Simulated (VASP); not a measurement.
Write the native input for VASP 6.6.1 that does the following.

- Task: single point
- Functional: PBE
- Dispersion: D3(BJ)
- Potentials or basis: VASP PAW PBE potentials, release 64 (Ga_d, As)
- Cutoff: 400 eV
- k mesh: 9 × 9 × 1
- Occupations: gaussian, width 0.05 eV
- Spin: no spin polarisation
- Dipole correction: yes
- Further INCAR settings: ALGO = Normal; EDIFF = 1e-06; NBANDS = 16; NELMDL = -8

The structure of GaAs lies in POSCAR:

```
GaAs
1.0
    4.0237047074      0.0000000000      0.0000000000
   -2.0118523537      3.4846304939      0.0000000000
    0.0000000000      0.0000000000     16.0874965015
Ga As
1 1
Direct
    0.3333333333      0.6666666667      0.2851591297
    0.6666666667      0.3333333333      0.2486403027
```

One way to write it, as run:

INCAR

```
SYSTEM = GaAs
PREC = Accurate
ENCUT = 400
EDIFF = 1E-6
ISMEAR = 0
SIGMA = 0.05
LREAL = .False.
LASPH = .True.
NELM = 120
ALGO = Normal
ISIF = 2
LWAVE = .False.
LCHARG = .False.
LDIPOL = .True.
IDIPOL = 3
DIPOL = 0.5 0.5 0.267
GGA = PE
IVDW = 12
NBANDS = 16
GGA_COMPAT = .False.
NELMDL = -8
```

KPOINTS

```
Automatic mesh
0
Gamma
  9 9 1
  0 0 0
```

Potentials or basis: VASP PAW PBE potentials, release 64 (Ga_d, As).

Run with:

```bash
$ cat potpaw_PBE.64/Ga_d/POTCAR potpaw_PBE.64/As/POTCAR > POTCAR
$ mpirun -np 1 vasp_std > vasp.out
```

Results of the run:

| Quantity | Value |
| --- | --- |
| Largest force | 0.014 eV/Å |
| Band gap on the k mesh | 1.22 eV (least direct gap 1.31 eV) |
| Dispersion energy per atom | -0.133 eV |

It took 51 s on 1 thread of Intel(R) Xeon(R) Processor (Emerald Rapids) (shared host), peak memory 0.29 GiB.
